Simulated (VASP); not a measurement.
# CoSi2 (Fm-3m) in VASP: vibrations by perturbation theory with PBE

Aim: the vibrations by perturbation theory of CoSi2 with PBE.

All numbers are computed with VASP 6.6.1; they aren't measurements. Logs are shortened: lines on timing, memory, paths and dates and some standing lists are left out, and cuts for length are marked.

**1. The cell of the first run**

The structure is cubic, space group Fm-3m (No. 225). Conventional cell: a = 5.356 Å, b = 5.356 Å, c = 5.356 Å, α = 90.00°, β = 90.00°, γ = 90.00°. Co (site symmetry m-3m) has 8 Si at 2.32 Å within 3.1 Å. Within 3.1 Å of Si (site symmetry -43m) lie 4 Co at 2.32 Å and 6 Si at 2.68 Å.

**2. Vibrations by perturbation theory, PBE**

File INCAR:

```
SYSTEM = CoSi2
PREC = Accurate ; ENCUT = 520
EDIFF = 1E-8 ; ISMEAR = 1
SIGMA = 0.2 ; LREAL = .False.
LASPH = .True. ; NELM = 80
ALGO = Normal ; ISIF = 2
LWAVE = .False. ; LCHARG = .True.
GGA = PE ; IBRION = 8
NSW = 1
```

File KPOINTS:

```
Automatic mesh
0
Gamma
  12 12 12
  0 0 0
```

File POSCAR:

```
CoSi2
1.0
    0.0000000000      2.6780000000      2.6780000000
    2.6780000000      0.0000000000      2.6780000000
    2.6780000000      2.6780000000      0.0000000000
Co Si
1 2
Direct
    0.0000000000      0.0000000000      0.0000000000
    0.2500000000      0.2500000000      0.2500000000
    0.7500000000      0.7500000000      0.7500000000
```

Potentials or basis: VASP PAW PBE potentials, release 64 (Co, Si).

Run with:

```bash
$ cat potpaw_PBE.64/Co/POTCAR potpaw_PBE.64/Si/POTCAR > POTCAR
$ mpirun -np 1 vasp_std > vasp.out
```

OUTCAR:

```text
SYSTEM = CoSi2
   PREC = Accurate
   ENCUT = 520
   EDIFF = 1E-8
   ISMEAR = 1
   LREAL = .False.
   LASPH = .True.
   NELM = 80
   ISIF = 2
   GGA = PE
   IBRION = 8
   NSW = 1

 ion  position               nearest neighbor table
   1  0.000  0.000  0.000-   3 2.32   2 2.32   3 2.32   2 2.32   3 2.32   3 2.32   2 2.32   2 2.32

   2  0.250  0.250  0.250-   1 2.32   1 2.32   1 2.32   1 2.32   3 2.68   3 2.68   3 2.68   3 2.68
                             3 2.68   3 2.68
   3  0.750  0.750  0.750-   1 2.32   1 2.32   1 2.32   1 2.32   2 2.68   2 2.68   2 2.68   2 2.68
                             2 2.68   2 2.68

  LATTYP: Found a face centered cubic cell.
 ALAT       =     5.3560000000

  Lattice vectors:

 A1 = (   0.0000000000,   2.6780000000,   2.6780000000)
 A2 = (   2.6780000000,   0.0000000000,   2.6780000000)
 A3 = (   2.6780000000,   2.6780000000,   0.0000000000)

Analysis of symmetry for initial positions (statically):
=====================================================================
 Subroutine PRICEL returns:
 Original cell was already a primitive cell.

 Routine SETGRP: Setting up the symmetry group for a
 face centered cubic supercell.

 Subroutine GETGRP returns: Found 48 space group operations
 (whereof 48 operations were pure point group operations)
 out of a pool of 48 trial point group operations.

The static configuration has the point symmetry O_h .

Analysis of symmetry for dynamics (positions and initial velocities):
=====================================================================
 Subroutine PRICEL returns:
 Original cell was already a primitive cell.

 Routine SETGRP: Setting up the symmetry group for a
 face centered cubic supercell.

 Subroutine GETGRP returns: Found 48 space group operations
 (whereof 48 operations were pure point group operations)
 out of a pool of 48 trial point group operations.

The dynamic configuration has the point symmetry O_h .

 Subroutine INISYM returns: Found 48 space group operations
 (whereof 48 operations are pure point group operations),
 and found     1 'primitive' translations

----------------------------------------------------------------------------------------

                                     Primitive cell

  volume of cell :      38.4115

  direct lattice vectors                    reciprocal lattice vectors
     0.000000000  2.678000000  2.678000000    -0.186706497  0.186706497  0.186706497
     2.678000000  0.000000000  2.678000000     0.186706497 -0.186706497  0.186706497
     2.678000000  2.678000000  0.000000000     0.186706497  0.186706497 -0.186706497

  length of vectors
     3.787263920  3.787263920  3.787263920     0.323385140  0.323385140  0.323385140

  position of ions in fractional coordinates (direct lattice)
     0.000000000  0.000000000  0.000000000
     0.250000000  0.250000000  0.250000000
     0.750000000  0.750000000  0.750000000

  ion indices of the primitive-cell ions
   primitive index   ion index
                 1           1
                 2           2
                 3           3

----------------------------------------------------------------------------------------

 KPOINTS: Automatic mesh

Automatic generation of k-mesh.
 Grid dimensions read from file:
 generate k-points for:   12   12   12

 Generating k-lattice:

  Cartesian coordinates                     Fractional coordinates (reciprocal lattice)
[... 107 lines left out ...]

  energy without entropy =      -19.29723664  energy(sigma->0) =      -19.29573108

 E-fermi :  10.0617     XC(G=0): -11.7464

 val. band max:       10.0572419699   @ k =   0.4167   0.2500   0.0833
 cond. band min:      10.0959603482   @ k =   0.4167   0.0833   0.0000
 fundamental gap:      0.0387183783
 Fermi energy:        10.0617488540

 k-point     1 :       0.0000    0.0000    0.0000
  band No.  band energies     occupation
      1      -3.0318      2.00000
      2       6.0151      2.00000
      3       6.0151      2.00000
      4       6.0151      2.00000
      5       8.1849      2.00000
      6       8.1849      2.00000
      7      10.8492     -0.00000
      8      13.5001     -0.00000
      9      13.5001     -0.00000
     10      13.5001     -0.00000
     11      13.5426     -0.00000
     12      13.5426     -0.00000
[... 331 lines left out ...]
 k-point    24 :      -0.4167    0.1667    0.0000
  band No.  band energies     occupation
      1       0.4553      2.00000
      2       1.2945      2.00000
      3       5.6402      2.00000
      4       6.6616      2.00000
      5       7.1887      2.00000
      6       8.0166      2.00000
      7       8.4414      2.00000
      8       9.1491      2.00000
      9       9.6479      2.01270
     10      12.3433     -0.00000
     11      14.1616      0.00000
     12      14.9936      0.00000

 [... further k-points ...]

------------------------ aborting loop because EDIFF is reached ----------------------------------------

  FORCE on cell =-STRESS in cart. coord.  units (eV):
  Direction    XX          YY          ZZ          XY          YZ          ZX
  --------------------------------------------------------------------------------------
  -------------------------------------------------------------------------------------
  Total        0.0491770      0.0491770      0.0491770      0.0000000      0.0000000     -0.0000000
  in kB        2.0512134      2.0512134      2.0512134      0.0000000      0.0000000     -0.0000000
  external PRESSURE =       2.0512134 kB  Pullay stress =       0.0000000 kB

 VOLUME and BASIS-vectors are now :
 -----------------------------------------------------------------------------
  energy-cutoff  :      520.00
  volume of cell :       38.41
      direct lattice vectors                 reciprocal lattice vectors
     0.000000000  2.678000000  2.678000000    -0.186706497  0.186706497  0.186706497
     2.678000000  0.000000000  2.678000000     0.186706497 -0.186706497  0.186706497
     2.678000000  2.678000000  0.000000000     0.186706497  0.186706497 -0.186706497

 POSITION                                       TOTAL-FORCE (eV/Angst)
 -----------------------------------------------------------------------------------
      0.00000      0.00000      0.00000         0.000000     -0.000000     -0.000000
      1.33900      1.33900      1.33900        -0.000000     -0.000000     -0.000000
      4.01700      4.01700      4.01700         0.000000      0.000000      0.000000
 -----------------------------------------------------------------------------------
    total drift:                               -0.000000     -0.000000      0.000000

  FREE ENERGIE OF THE ION-ELECTRON SYSTEM (eV)
  ---------------------------------------------------
  free  energy   TOTEN  =       -19.2949782976 eV

  energy  without entropy=      -19.2972366420  energy(sigma->0) =      -19.29573108

[... ionic steps 2 to 3 ...]

--------------------------------------- Ionic step        4  -------------------------------------------

------------------------ aborting loop because EDIFF is reached ----------------------------------------

[... ionic steps 5 to 6 ...]

--------------------------------------- Ionic step        7  -------------------------------------------

 Free energy of the ion-electron system (eV)
  ---------------------------------------------------
  ---------------------------------------------------
  free energy    TOTEN  =        -0.01831226 eV

  energy without entropy =       -0.01831226

------------------------ aborting loop because EDIFF is reached ----------------------------------------

 INTERNAL STRAIN TENSOR  FOR ION    2  DIRECTION 1   (eV/Angst):
 -----------------------------------------------------------------------------
     0.01189 -0.00000  0.00000
     0.00000  0.00179 -8.76227
     0.00000 -8.76227  0.00179

 INTERNAL STRAIN TENSOR FOR ION    3 for displacements in x,y,z  (eV/Angst):
          X           Y           Z          XY          YZ          ZX
  --------------------------------------------------------------------------------
  x     0.00000     0.00000     0.00000     0.00000     8.76227     0.00000
  y     0.00000     0.00000     0.00000     0.00000    -0.00000     8.76227
  z     0.00000     0.00000     0.00000     8.76227     0.00000     0.00000

 SECOND DERIVATIVES (NOT SYMMETRIZED)
 ------------------------------------
               1X          1Y          1Z          2X          2Y          2Z          3X          3Y          3Z
  1X   -11.719893    0.000000    0.000000    5.859946    0.000000    0.000000    5.859946    0.000000    0.000000
  1Y     0.000000  -11.719893    0.000000    0.000000    5.859946    0.000000    0.000000    5.859946    0.000000
  1Z     0.000000    0.000000  -11.719893    0.000000    0.000000    5.859946    0.000000    0.000000    5.859946
  2X     5.871612    0.000000    0.000000   -8.501625    0.000000    0.000000    2.630013    0.000000    0.000000
  2Y     0.000000    5.871612    0.000000    0.000000   -8.501625    0.000000    0.000000    2.630013   -0.000000
  2Z     0.000000    0.000000    5.871612    0.000000    0.000000   -8.501625    0.000000   -0.000000    2.630013
  3X     5.871612    0.000000    0.000000    2.630013    0.000000    0.000000   -8.501625    0.000000    0.000000
  3Y     0.000000    5.871612    0.000000    0.000000    2.630013   -0.000000    0.000000   -8.501625    0.000000
  3Z     0.000000    0.000000    5.871612    0.000000   -0.000000    2.630013    0.000000    0.000000   -8.501625

 Eigenvectors and eigenvalues of the dynamical matrix
 ----------------------------------------------------

   1 f  =    9.984944 THz    62.737256 2PiTHz  333.061892 cm-1    41.294393 meV
             X         Y         Z           dx          dy          dz
      0.000000  0.000000  0.000000    -0.252552    0.019468   -0.650645
      1.339000  1.339000  1.339000     0.183103   -0.014115    0.471724
      4.017000  4.017000  4.017000     0.183103   -0.014115    0.471724
[... 43 lines left out ...]
   9 f/i=    0.004963 THz     0.031183 2PiTHz    0.165543 cm-1     0.020525 meV
             X         Y         Z           dx          dy          dz
      0.000000  0.000000  0.000000    -0.656510   -0.285424   -0.005121
      1.339000  1.339000  1.339000    -0.452760   -0.196842   -0.003532
      4.017000  4.017000  4.017000    -0.452760   -0.196842   -0.003532

--------------------------------------------------------------------------------------------------------

 ELASTIC MODULI CONTR FROM IONIC RELAXATION (kBar)
 Direction    XX          YY          ZZ          XY          YZ          ZX
 --------------------------------------------------------------------------------
 XX           0.0000      0.0000      0.0000      0.0000      0.0000      0.0000
 YY           0.0000      0.0000      0.0000      0.0000      0.0000      0.0000
 ZZ           0.0000      0.0000      0.0000      0.0000      0.0000      0.0000
 XY           0.0000      0.0000      0.0000   -575.3779     -0.0000     -0.0000
 YZ           0.0000      0.0000      0.0000     -0.0000   -575.3779      0.0000
 ZX           0.0000      0.0000      0.0000     -0.0000      0.0000   -575.3779
 --------------------------------------------------------------------------------
```

It took 3.7 min on 1 thread of AMD EPYC 7R13 (Zen 3), shared host; peak memory 0.37 GiB.

Results:

```yaml
Highest_phonon_frequency_at_Γ: 333 cm⁻¹
```

Phonon frequencies in cm⁻¹ (negative: imaginary):
| q point | frequencies |
| --- | --- |
| (0.000, 0.000, 0.000) | 0 0 0 328 328 328 333 333 333 |

Spin polarisation is off, so any magnetic state and its effect on volume and gap are missing.
